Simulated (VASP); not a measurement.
Here is a VASP 6.6.1 calculation.

File INCAR:

```
  PREC = Accurate
  ENCUT = 520
  EDIFF = 1E-7
  ISMEAR = -1
  SIGMA = 0.1
  LREAL = F
  LASPH = T
  NELM = 100
  ALGO = Normal
  ISIF = 2
  LWAVE = F
  LCHARG = F
  GGA = PE
  NBANDS = 44
```

KPOINTS

```
Automatic mesh
0
Gamma
  3 3 3
```

File POSCAR:

```
ZnSnIr2S4
1.0
    0.0412520000      5.5959090000     -0.0112960000
    5.5270440000      0.0412520000      0.0133010000
    2.7708700000      2.8298580000     -5.5552570000
Ir Zn S Sn
2 1 4 1
Direct
    0.0141774221      1.0110234180      0.0002960213
    0.7434282406      0.2244152278      0.5080758967
    0.2296731619      0.7610361438      0.5085161953
    0.4922008357      0.4647450951      0.0082407842
    0.3795755833      0.9121482786      0.7363795768
    0.0547192682      0.0837761476      0.2772556153
    0.8838490961      0.3608394648      0.7248538756
    0.6316719080      0.6427886026      0.2449953918
```

Potentials or basis: VASP PAW PBE potentials, release 64 (Ir, Zn, S, Sn_d).

The run is started by

```console
$ cat potpaw_PBE.64/Ir/POTCAR potpaw_PBE.64/Zn/POTCAR potpaw_PBE.64/S/POTCAR potpaw_PBE.64/Sn_d/POTCAR > POTCAR
$ mpirun -np 1 vasp_std > vasp.out
```

Task: Predict the largest force.

Result: 3.725 eV/Å.

Task: Predict the band gap on the k mesh.

Result: Zero (bands 34 and 35 overlap by 0.20 eV).

Stress tensor (GPa, compression positive):
```
3.66 0.11 2.08
0.11 4.01 3.57
2.08 3.57 3.51
```

Caveat: the k points lie up to 0.42 Å⁻¹ apart; spin-orbit coupling is left out, which moves the levels of the heavy elements; forces of over 1 eV/Å act on the atoms, so gaps and moduli don't describe the material at rest.

The PBE single point behind this (8 atoms in its input) needed 2.5 min on one MPI rank of Intel Xeon Platinum 8488C (Sapphire Rapids). The host was shared with other jobs, which can slow a run.
